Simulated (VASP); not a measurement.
# EuFe3 (Pm-3m) in VASP: a series of runs, part 2 of 2

VASP 6.6.1. Earlier steps stand in the parts before.

### Step 3. Single point, PBE, collinear spin, ferrimagnetic start (15.87 Å³/atom)

This run uses another cell than the first one, of 15.87 Å³/atom.

The input, INCAR:

```
PREC = Accurate ; ENCUT = 520
EDIFF = 1E-6 ; ISMEAR = 0
SIGMA = 0.05 ; LREAL = F
LASPH = T ; NELM = 150
ALGO = Normal ; ISIF = 2
LWAVE = F ; LCHARG = F
ISPIN = 2 ; MAGMOM = 7.15 -2.71 -2.71 -2.71
LORBIT = 11 ; LMAXMIX = 6
GGA = PE ; NBANDS = 32
```

The input, KPOINTS:

```
Automatic mesh
0
Gamma
  8 8 8
```

The input, POSCAR:

```
EuFe3
1.0
    3.9890830379      0.0000000000      0.0000000000
    0.0000000000      3.9890830379      0.0000000000
    0.0000000000      0.0000000000      3.9890830379
Eu Fe
1 3
Direct
    0.0000000000      0.0000000000      0.0000000000
    0.0000000000      0.5000000000      0.5000000000
    0.5000000000      0.5000000000      0.0000000000
    0.5000000000      0.0000000000      0.5000000000
```

Potentials or basis: VASP PAW PBE potentials, release 64 (Eu, Fe).

The run is started by

```
$ cat potpaw_PBE.64/Eu/POTCAR potpaw_PBE.64/Fe/POTCAR > POTCAR
$ mpirun -np 1 vasp_std > vasp.out
```

OUTCAR:

```text
PREC = Accurate
   ENCUT = 520
   EDIFF = 1E-6
   ISMEAR = 0
   LREAL = F
   LASPH = T
   NELM = 150
   ISIF = 2
   ISPIN = 2
   LORBIT = 11
   GGA = PE

 ion  position               nearest neighbor table
   1  0.000  0.000  0.000-   2 2.82   3 2.82   4 2.82   2 2.82   4 2.82   2 2.82   3 2.82   2 2.82
                             3 2.82   4 2.82   4 2.82   3 2.82
   2  0.000  0.500  0.500-   1 2.82   3 2.82   4 2.82   1 2.82   3 2.82   1 2.82   4 2.82   1 2.82
                             3 2.82   4 2.82   3 2.82   4 2.82
   3  0.500  0.500  0.000-   1 2.82   2 2.82   4 2.82   2 2.82   4 2.82   1 2.82   4 2.82   4 2.82
                             1 2.82   2 2.82   2 2.82   1 2.82
   4  0.500  0.000  0.500-   1 2.82   2 2.82   3 2.82   1 2.82   3 2.82   2 2.82   3 2.82   3 2.82
                             1 2.82   2 2.82   1 2.82   2 2.82

  LATTYP: Found a simple cubic cell.
 ALAT       =     3.9890830379

  Lattice vectors:

 A1 = (   3.9890830379,   0.0000000000,   0.0000000000)
 A2 = (   0.0000000000,   3.9890830379,   0.0000000000)
 A3 = (   0.0000000000,   0.0000000000,   3.9890830379)

Analysis of symmetry for initial positions (statically):
=====================================================================
 Subroutine PRICEL returns:
 Original cell was already a primitive cell.

 Routine SETGRP: Setting up the symmetry group for a
 simple cubic supercell.

 Subroutine GETGRP returns: Found 48 space group operations
 (whereof 48 operations were pure point group operations)
 out of a pool of 48 trial point group operations.

The static configuration has the point symmetry O_h .

Analysis of symmetry for dynamics (positions and initial velocities):
=====================================================================
 Subroutine PRICEL returns:
 Original cell was already a primitive cell.

 Routine SETGRP: Setting up the symmetry group for a
 simple cubic supercell.

 Subroutine GETGRP returns: Found 48 space group operations
 (whereof 48 operations were pure point group operations)
 out of a pool of 48 trial point group operations.

The dynamic configuration has the point symmetry O_h .

Analysis of structural, dynamic, and magnetic symmetry:
=====================================================================
 Subroutine PRICEL returns:
 Original cell was already a primitive cell.

 Routine SETGRP: Setting up the symmetry group for a
 simple cubic supercell.

 Subroutine GETGRP returns: Found 48 space group operations
 (whereof 48 operations were pure point group operations)
 out of a pool of 48 trial point group operations.

The overall configuration has the point symmetry O_h .

 Subroutine INISYM returns: Found 48 space group operations
 (whereof 48 operations are pure point group operations),
 and found     1 'primitive' translations

----------------------------------------------------------------------------------------

                                     Primitive cell

  volume of cell :      63.4774

  direct lattice vectors                    reciprocal lattice vectors
     3.989083038  0.000000000  0.000000000     0.250684177  0.000000000  0.000000000
     0.000000000  3.989083038  0.000000000     0.000000000  0.250684177  0.000000000
[... 93 lines left out ...]
   IBRION =     -1    ionic relax: 0-MD 1-quasi-New 2-CG
   NFREE  =      0    steps in history (QN), initial steepest desc. (CG)
   ISIF   =      2    stress and relaxation
   ISYM   =      2    0-nonsym 1-usesym 2-fastsym
   POTIM  = 0.5000    time-step for ionic-motion
   TEBEG  =    0.0;   TEEND  =   0.0 temperature during run
   PSTRESS=    0.0 pullay stress
   NELECT =      41.0000    total number of electrons
   NUPDOWN=      -1.0000    fix difference up-down
   EMIN   =  10.00;   EMAX   =-10.00  energy-range for DOS
   EFERMI =   0.00;   METHOD = LEGACY
   ISMEAR =     0;   SIGMA  =   0.05  broadening in eV -4-tet -1-fermi 0-gaus
   EFERMI_NEDOS =   21; number of points for ismear=-14 and -15
   IALGO  =     38    algorithm
   IMIX   =      4    mixing-type and parameters
     AMIX     =   0.40;   BMIX     =  1.00
     AMIX_MAG =   1.60;   BMIX_MAG =  1.00
  volume/ion in A,a.u.               =      15.87       107.09
  Fermi-wavevector in a.u.,A,eV,Ry     =   1.415130  2.674208 27.246935  2.002593
  Thomas-Fermi vector in A             =   2.536601
   LORBIT       =     11    0 simple, 1 ext, 2 COOP (PROOUT), +10 PAW based schemes
   GGA     = PE    functional components
   LHFCALC =     F    Hartree Fock is set to
   AEXX    =    0.0000 exact exchange contribution
   IVDW    =     0    specifies the selected vdW correction
   LEPSILON=     F    determine dielectric tensor
   LRPA    =     F    only Hartree local field effects (RPA)
 spin polarized calculation
 Gauss-broadening in eV      SIGMA  =   0.05
  energy-cutoff  :      520.00
  volume of cell :       63.48
 maximum number of plane-waves:      1743
 NGX is ok and might be reduce to    30

 number of electron      41.0000024 magnetization       0.1707574

 number of electron      41.0000033 magnetization      -0.4032575

 Free energy of the ion-electron system (eV)
  ---------------------------------------------------
  ext. energy  EPLUGINS =         0.00000000
  ---------------------------------------------------
  free energy    TOTEN  =       -34.24511070 eV

  energy without entropy =      -34.23350578  energy(sigma->0) =      -34.23930824

 E-fermi :   4.6059     XC(G=0): -11.9779

 val. band max:        4.6053105320   @ k =   0.5000   0.3750   0.0000
 cond. band min:       4.6171378579   @ k =   0.5000   0.3750   0.1250
 fundamental gap:      0.0118273259
 Fermi energy:         4.6059082377

 spin component 1

 k-point     1 :       0.0000    0.0000    0.0000
  band No.  band energies     occupation
      1     -36.3063      1.00000
      2     -15.0088      1.00000
      3     -15.0088      1.00000
      4     -15.0088      1.00000
      5      -2.0364      1.00000
      6       1.3201      1.00000
[... 829 lines left out ...]
     31       7.7399      0.00000
     32       8.0103      0.00000

 [... further k-points ...]

 spin component 2

 k-point     1 :       0.0000    0.0000    0.0000
  band No.  band energies     occupation
      1     -33.3152      1.00000
      2     -12.8092      1.00000
      3     -12.8092      1.00000
      4     -12.8092      1.00000
      5      -1.9770      1.00000
      6       0.3946      1.00000
[... 829 lines left out ...]
     31       8.7113      0.00000
     32       8.7870      0.00000

 [... further k-points ...]

------------------------ aborting loop because EDIFF is reached ----------------------------------------

  FORCE on cell =-STRESS in cart. coord.  units (eV):
  Direction    XX          YY          ZZ          XY          YZ          ZX
  --------------------------------------------------------------------------------------
  -------------------------------------------------------------------------------------
  Total       -0.6362363     -0.6362363     -0.6362363     -0.0000000     -0.0000000      0.0000000
  in kB      -16.0586772    -16.0586772    -16.0586772     -0.0000000     -0.0000000      0.0000000
  external PRESSURE =     -16.0586772 kB  Pullay stress =       0.0000000 kB

 VOLUME and BASIS-vectors are now :
 -----------------------------------------------------------------------------
  energy-cutoff  :      520.00
  volume of cell :       63.48
      direct lattice vectors                 reciprocal lattice vectors
     3.989083038  0.000000000  0.000000000     0.250684177  0.000000000  0.000000000
     0.000000000  3.989083038  0.000000000     0.000000000  0.250684177  0.000000000
     0.000000000  0.000000000  3.989083038     0.000000000  0.000000000  0.250684177

 POSITION                                       TOTAL-FORCE (eV/Angst)
 -----------------------------------------------------------------------------------
      0.00000      0.00000      0.00000         0.000000      0.000000      0.000000
      0.00000      1.99454      1.99454         0.000000      0.000000      0.000000
      1.99454      1.99454      0.00000         0.000000      0.000000      0.000000
      1.99454      0.00000      1.99454         0.000000      0.000000      0.000000
 -----------------------------------------------------------------------------------
    total drift:                                0.000000      0.000000     -0.000000

  FREE ENERGIE OF THE ION-ELECTRON SYSTEM (eV)
  ---------------------------------------------------
  free  energy   TOTEN  =       -34.2451106995 eV

  energy  without entropy=      -34.2335057784  energy(sigma->0) =      -34.23930824

 total charge

# of ion       s       p       d       f       tot
--------------------------------------------------
    1        2.105   5.702   0.780   6.370  14.957
    2        0.441   0.332   6.197   0.000   6.970
    3        0.441   0.332   6.197   0.000   6.970
    4        0.441   0.332   6.197   0.000   6.970
--------------------------------------------------
tot          3.429   6.698  19.371   6.370  35.869

 magnetization (x)

# of ion       s       p       d       f       tot
--------------------------------------------------
    1        0.010  -0.073   0.278   6.270   6.485
    2        0.010   0.037  -2.500   0.000  -2.453
    3        0.010   0.037  -2.500   0.000  -2.453
    4        0.010   0.037  -2.500   0.000  -2.453
--------------------------------------------------
tot          0.041   0.037  -7.222   6.270  -0.874
```

OSZICAR:

```text
N       E                     dE             d eps       ncg     rms          rms(c)
DAV:   1     0.265293139971E+03    0.26529E+03   -0.15512E+04  6000   0.517E+03
DAV:   2     0.145875478399E+02   -0.25071E+03   -0.22661E+03  5432   0.483E+02
DAV:   3    -0.319011391458E+02   -0.46489E+02   -0.42539E+02  5608   0.167E+02
[... 36 lines left out ...]
DAV:  40    -0.342450563893E+02   -0.44919E-03   -0.40817E-04  8128   0.226E-01    0.488E-01
DAV:  41    -0.342450856939E+02   -0.29305E-04   -0.32672E-04  7544   0.459E-01    0.169E-01
DAV:  42    -0.342451092306E+02   -0.23537E-04   -0.64314E-05  7864   0.127E-01    0.251E-02
DAV:  43    -0.342451106020E+02   -0.13713E-05   -0.58292E-06  5520   0.253E-02    0.245E-02
DAV:  44    -0.342451106995E+02   -0.97524E-07   -0.17680E-06  3112   0.331E-02
   1 F= -.34245111E+02 E0= -.34239308E+02  d E =-.116049E-01  mag=    -0.4033
```

It took 7.7 min on 1 thread of Oxide Virtual Turin-like, shared host; peak memory 0.25 GiB.

What came out:

```
Free energy                                           : -34.2451 eV
Pressure                                              : -1.6 GPa
Net moment                                            : -0.40 μB per cell
Site moments                                          : Eu +6.49; Fe -2.45 μB
Valence electrons inside the program's atomic spheres : Eu 14.96; Fe 6.97
```

Caveat: spin-orbit coupling is left out, which moves the levels of the heavy elements; semilocal functionals describe open f shells poorly, which spoils levels, moments and volumes. The state reached can hang on the start; a lower one may exist.

### Step 4. Single point, PBE, collinear spin, ferrimagnetic start (16.18 Å³/atom)

This run uses another cell than the first one, of 16.18 Å³/atom.

The input, INCAR:

```
ALGO     = Normal         # electronic algorithm
EDIFF    = 1E-6           # SCF threshold, eV
ENCUT    = 520            # plane-wave cutoff, eV
GGA      = PE             # functional
ISIF     = 2              # what is computed and relaxed
ISMEAR   = 0              # smearing method
ISPIN    = 2              # spin polarisation
LASPH    = T              # aspherical terms in the spheres
LCHARG   = T              # write CHGCAR
LELF     = T              # ELF
LMAXMIX  = 6              # l up to which the mixer works
LORBIT   = 11             # projections on sites
LREAL    = F              # projectors in reciprocal space
LVHAR    = T            
LWAVE    = F              # write WAVECAR
MAGMOM   = 7.16 -2.75 -2.75 -2.75 # initial moments
NBANDS   = 32             # bands
NELM     = 150            # most SCF steps
PREC     = Accurate       # precision mode
SIGMA    = 0.05           # smearing width, eV
```

The input, KPOINTS:

```
k-points
0
Gamma
  8 8 8
```

The input, POSCAR:

```
EuFe3
1.0
    4.0149869003      0.0000000000      0.0000000000
    0.0000000000      4.0149869003      0.0000000000
    0.0000000000      0.0000000000      4.0149869003
Eu Fe
1 3
Direct
    0.0000000000      0.0000000000      0.0000000000
    0.0000000000      0.5000000000      0.5000000000
    0.5000000000      0.5000000000      0.0000000000
    0.5000000000      0.0000000000      0.5000000000
```

The run is started by

```
$ cat potpaw_PBE.64/Eu/POTCAR potpaw_PBE.64/Fe/POTCAR > POTCAR
$ mpirun -np 1 vasp_std > vasp.out
```

It took 8.5 min on 1 thread of Oxide Virtual Turin-like, shared host; peak memory 0.25 GiB.

The run converged. Its results:

| Quantity | Value |
| --- | --- |
| Free energy | -34.2275 eV |
| Pressure | -3.0 GPa |
| Net moment | -0.50 μB per cell |
| Site moments | Eu +6.49; Fe -2.49 μB |
| Valence electrons inside the program's atomic spheres | Eu 14.93; Fe 6.95 |

Levels at points of the mesh, in eV from the Fermi level:
Spin up:
```
           k point  band 18  band 19  band 20  band 21  band 22  band 23  band 24  band 25
(0.00, 0.00, 0.00)    -0.68    -0.02    -0.02    -0.02     1.21     1.21     1.43     1.50
(0.50, 0.00, 0.00)    -0.48    -0.34    -0.20    -0.20     0.50     0.61     0.71     0.71
(0.50, 0.50, 0.00)    -0.35    -0.23    -0.21    -0.07    -0.06    -0.06     0.32     0.69
(0.50, 0.50, 0.50)    -0.30     0.19     0.19     0.20     0.24     0.24     0.24     1.38
```
Spin down:
| k point | band 18 | band 19 | band 20 | band 21 | band 22 | band 23 | band 24 | band 25 |
| --- | --- | --- | --- | --- | --- | --- | --- | --- |
| (0.00, 0.00, 0.00) | -0.90 | -0.90 | -0.90 | 2.63 | 2.63 | 2.63 | 2.69 | 2.69 |
| (0.50, 0.00, 0.00) | -1.82 | -1.82 | -1.59 | -0.90 | 2.06 | 2.06 | 2.38 | 3.59 |
| (0.50, 0.50, 0.00) | -2.11 | -1.88 | -1.57 | -0.91 | 1.00 | 1.00 | 3.22 | 3.22 |
| (0.50, 0.50, 0.50) | -1.11 | -1.11 | -0.68 | 1.41 | 1.41 | 1.41 | 2.19 | 2.19 |

Caveat: the cell stands under tension; spin-orbit coupling is left out, which moves the levels of the heavy elements; semilocal functionals describe open f shells poorly, which spoils levels, moments and volumes. The state reached can hang on the start; a lower one may exist.

### Step 5. Overview

```csv
level,cell,gap on the mesh (eV),pressure (GPa),moment (μB)
PBEsol,"a = 3.963 Å, 4 atoms",none,-6.6,0.41
PBE,"a = 3.989 Å, 4 atoms",none,-1.6,0.40
PBE,"a = 4.015 Å, 4 atoms",none,-3.0,0.50
```

Alike in all rows: task single point; potentials or basis VASP PAW PBE potentials, release 64 (Eu, Fe); spin collinear, ferrimagnetic start; k mesh 8 × 8 × 8; cutoff (eV) 520; smearing gaussian 0.05 eV.

Caveats: spin-orbit coupling is left out, which moves the levels of the heavy elements; semilocal functionals describe open f shells poorly, which spoils levels, moments and volumes; the cell stands under tension (at least some runs); the PAW data sets were made with another functional, which shifts forces and pressure a little (at least some runs).

Total energies depend on the potentials used, so only differences within one code and one set of settings carry meaning.
